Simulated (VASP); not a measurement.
Runs of VASP 6.6.1 on CmTe. The structure is that of space group P-6m2 (No. 187), or close to it. The cells are those of the table. 

```csv
task,cell,k mesh,cutoff (eV),gap on the mesh (eV),pressure (GPa),moment (μB)
single point,"a = 4.166, b = 4.166, c = 4.162 Å, angles 90.0, 90.0, 120.0°, 2 atoms",5 × 5 × 5,520,none,-0.2,(a)
single point,"a = 4.438, b = 4.438, c = 4.331 Å, angles 90.0, 90.0, 120.0°, 2 atoms",6 × 6 × 4,520,none,-6.4,7.94
relaxation of shape and atoms at fixed volume,"relaxed from a = 4.158, b = 4.158, c = 4.179 Å, angles 90.0, 90.0, 120.0°, 2 atoms",6 × 6 × 6,600,none,-0.1,7.91
single point,"a = 4.166, b = 4.166, c = 4.162 Å, angles 90.0, 90.0, 120.0°, 2 atoms",6 × 6 × 6,520,none,-0.2,7.91
```

Alike in all rows: level PBE+U; potentials or basis VASP PAW PBE potentials, release 64 (Cm, Te); spin collinear; Cm f U = 1.0 eV; smearing gaussian 0.05 eV.

Problem. Fill in the values left out.

Solution. (a) 7.85.

Caveats: some runs use coarse meshes; the magnetic or orbital state may not be the lowest; spin-orbit coupling is left out, which moves the levels of the heavy elements; the U is typed as a test and isn't derived for this compound.

A k mesh can miss the band edges, and the runs leave out spin-orbit coupling on Cm, Te.

A gap of «none» marks levels without a gap at the run's occupations.

Wall time of the runs with 2 atoms in the input: PBE+U single point (3 runs), 52 s to 3.4 min each; PBE+U cell relaxation, 2.5 min. They ran on one MPI rank of Intel Xeon Platinum 8559C (Emerald Rapids). Launch command: `mpirun -np 1 vasp_std > vasp.out`. Each time covers all that its run computed. The hosts were shared with other jobs, which can slow a run.
